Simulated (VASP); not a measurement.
Write the native input for VASP 6.6.1 that does the following.

```
Task                   : single point
Functional             : PBE
Potentials or basis    : VASP PAW PBE potentials, release 64 (Cd, S)
Cutoff                 : 520 eV
k mesh                 : 6 × 6 × 2
Occupations            : gaussian, width 0.2 eV
Spin                   : no spin polarisation
Dipole correction      : no
Further INCAR settings : ALGO = Normal; EDIFF = 1e-06; NBANDS = 42
```

The structure of Cd4S3 lies in POSCAR:

```
Cd4S3
1.0
    4.1634335890     -0.0046374292     -0.2878703003
   -2.0885805539      3.6123492452      0.0164902165
   -0.8635999183     -0.4458275602     13.2571475953
Cd S
4 3
Direct
    0.0668665138      1.0328683195      0.5513607359
    0.5436277221      0.7646765912      0.8157260995
    0.2569301929      0.6344246610      0.2903919529
   -0.2885114203      0.8544259505      0.0256436048
    0.3626482455      0.6824978641      0.4837599425
    0.1731404690      1.0812586242      0.7450125054
   -0.1147017230      0.9498479896      0.2217051587
```

The input as run:

INCAR

```
SYSTEM = Cd4S3
  PREC = Accurate
  ENCUT = 520
  EDIFF = 1E-6
  ISMEAR = 0
  SIGMA = 0.2
  LREAL = .FALSE.
  LASPH = .TRUE.
  NELM = 80
  ALGO = Normal
  ISIF = 2
  LWAVE = .FALSE.
  LCHARG = .FALSE.
  GGA = PE
  NBANDS = 42
```

KPOINTS

```
regular mesh
0
G
  6 6 2
  0 0 0
```

Potentials or basis: VASP PAW PBE potentials, release 64 (Cd, S).

Launch:

```bash
$ cat potpaw_PBE.64/Cd/POTCAR potpaw_PBE.64/S/POTCAR > POTCAR
$ mpirun -np 1 vasp_std > vasp.out
```

Results of the run:

```yaml
Pressure: 0.3 GPa
Largest_force: 0.010 eV/Å
Band_gap_on_the_k_mesh: 0.79 eV (least direct gap 0.93 eV)
```

It took 8.4 min on 1 thread of Intel Xeon 8259CL, on a shared host, peak memory 0.46 GiB.
